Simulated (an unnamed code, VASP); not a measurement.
## P: VASP beside the unnamed code

```
CELL_PARAMETERS angstrom
-1.61805 1.86193 3.34491
1.61805 -1.86193 3.34491
1.61805 1.86193 -3.34491
ATOMIC_POSITIONS crystal
P 0.10890 0.35890 0.75000
P 0.89110 0.64110 0.25000
```

Alike in both runs: functional PBE; k mesh 22 × 22 × 22; occupations gaussian, width 0.1 eV; no spin polarisation.

The unnamed code relaxed the structure, and its values are those at the end. VASP's run is a single point on that final structure, the one shown.

```csv
,VASP,unnamed code
version,VASP 6.6.1,unnamed code
potentials or method,"VASP PAW PBE potentials, release 64 (P)","scalar-relativistic, plane waves, PAW"
plane-wave cutoff (eV),520,420
valence electrons in the cell,10,10
```

VASP gave:

- gap on the k mesh at the Fermi level (eV): none
- pressure (GPa): -0.2
- rms of the force components (eV/Å): 0.042

What did the unnamed code give for the same quantities?

gap on the k mesh at the Fermi level (eV): none; pressure (GPa): 0.0; rms of the force components (eV/Å): 0.000.

A gap of «none» marks a metal or a gap that the smearing closes. With one functional, cell and mesh, what is left measures potentials, basis and numerics.

Cost of the runs:

|  | VASP | unnamed code |
| --- | --- | --- |
| wall time | not given | 9.1 min |
| run on | 1 core | 1 thread |
| processor | Intel Xeon Platinum 8488C (Sapphire Rapids) | Arm Neoverse V1 |
| launch command | `mpirun -np 1 vasp_std > vasp.out` | `dft run input.yaml --threads 1 --pin off --max-ram 2560MiB --backend cpu --events-out ev --progress --plain --runs-dir out` |

Each time is that of a single run on a host shared with other jobs, which can slow it. The unnamed code's time covers its whole relaxation, of 14 steps. The unnamed code was a development build. These times show the scale of the cost.
